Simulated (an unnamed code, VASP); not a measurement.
One calculation of Ca3SiS, two programs

The input INCAR:

```
PREC     = Accurate       # precision mode
ENCUT    = 500            # plane-wave cutoff, eV
EDIFF    = 1E-6           # SCF threshold, eV
ISMEAR   = 0              # smearing method
SIGMA    = 0.05           # smearing width, eV
LREAL    = False          # projectors in reciprocal space
LASPH    = True           # aspherical terms in the spheres
NELM     = 120            # most SCF steps
ALGO     = Normal         # electronic algorithm
ISIF     = 2              # what is computed and relaxed
LWAVE    = False          # write WAVECAR
LCHARG   = False          # write CHGCAR
GGA      = PS             # functional
NBANDS   = 28             # bands
GGA_COMPAT= False
```

Contents of KPOINTS:

```
regular mesh
0
Gamma
  4 4 4
```

Contents of POSCAR:

```
Ca3SiS
1.0
    5.5707776162      0.0000000000      0.0000000000
    0.0000000000      5.5707776162      0.0000000000
    0.0000000000      0.0000000000      5.5707776162
Si S Ca
1 1 3
Direct
    0.0000000000      0.0000000000      0.0000000000
    0.5000000000      0.5000000000      0.5000000000
    0.5000000000      0.5000000000      0.0000000000
    0.5000000000      0.0000000000      0.5000000000
    0.0000000000      0.5000000000      0.5000000000
```

Input for the unnamed code:

```yaml
crystal:
  lattice:
    - [5.5707776162, 0.0, 0.0]
    - [0.0, 5.5707776162, 0.0]
    - [0.0, 0.0, 5.5707776162]
  atoms:
    - { symbol: Si, position: [0.0, 0.0, 0.0] }
    - { symbol: S, position: [0.5, 0.5, 0.5] }
    - { symbol: Ca, position: [0.5, 0.5, 0.0] }
    - { symbol: Ca, position: [0.5, 0.0, 0.5] }
    - { symbol: Ca, position: [0.0, 0.5, 0.5] }
basis:
  ecutwfc: 420
kpoints:
  mp_grid: { grid: [4, 4, 4] }
hamiltonian:
  xc: pbesol
scf:
  occupations: { method: gaussian, width: 0.05 }
output:
  forces: true
  stress: true
  eigenvalues: true
```

Alike in both runs: task single point; functional PBEsol; k mesh 4 × 4 × 4; occupations gaussian, width 0.05 eV; no spin polarisation.

```csv
,VASP,unnamed code
version,VASP 6.6.1,unnamed code
potentials or method,"VASP PAW PBE potentials, release 64 (Si, S, Ca_sv)","scalar-relativistic, plane waves, PAW"
plane-wave cutoff (eV),500,420
valence electrons in the cell,40,40
```

```csv
,VASP,unnamed code,unnamed code less VASP
gap on the k mesh at the Fermi level (eV),none,none,-
pressure (GPa),-6.0,-6.1,-0.05
```

VASP's potentials were made for PBE, not for PBEsol. A gap of «none» marks a metal or a gap that the smearing closes. With one functional, cell and mesh, what is left measures potentials, basis and numerics.

Run times:

|  | unnamed code | VASP |
| --- | --- | --- |
| wall time | 6.4 s | not given |
| run on | 1 thread | 1 core |
| processor | Arm Neoverse N1 | Intel Xeon 8259CL |
| launch command | `dft run input.yaml --threads 1 --pin off --max-ram 1228MiB --backend cpu --events-out ev --progress --plain --runs-dir out` | `mpirun -np 1 vasp_std > vasp.out` |

Each time is that of a single run on a host shared with other jobs, which can slow it. A time includes anything else that the run computed. The unnamed code was a development build.
